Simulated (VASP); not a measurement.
Here is a VASP 6.6.1 calculation.

INCAR

```
  PREC = Accurate
  ENCUT = 600
  EDIFF = 1E-7
  ISMEAR = -1
  SIGMA = 0.05
  LREAL = F
  LASPH = T
  NELM = 100
  ALGO = Normal
  ISIF = 4
  LWAVE = F
  LCHARG = F
  GGA = PE
  IBRION = 2
  NSW = 50
  EDIFFG = -0.005
```

KPOINTS

```
Automatic mesh
0
Gamma
  17 17 10
```

File POSCAR:

```
P
1.0
    2.3791338606      0.0000000000      0.0000000000
   -1.1895669303      2.0603903623      0.0000000000
    0.0000000000      0.0000000000      4.0290065988
P
2
Direct
    0.3333333333      0.6666666667      0.2500000000
    0.6666666667      0.3333333333      0.7500000000
```

Potentials or basis: VASP PAW PBE potentials, release 64 (P).

Launch:

```sh
$ cat potpaw_PBE.64/P/POTCAR > POTCAR
$ mpirun -np 1 vasp_std > vasp.out
```

(1) Predict the band gap on the k mesh.

Results:

(1) zero (bands 5 and 6 overlap by 16.04 eV).

Timing: the PBE cell relaxation behind this (2 atoms in its input) needed 70 s (wall time) on one MPI rank of Intel Xeon Platinum 8259CL (Skylake/Cascade Lake). The host was shared, so the time is rough.
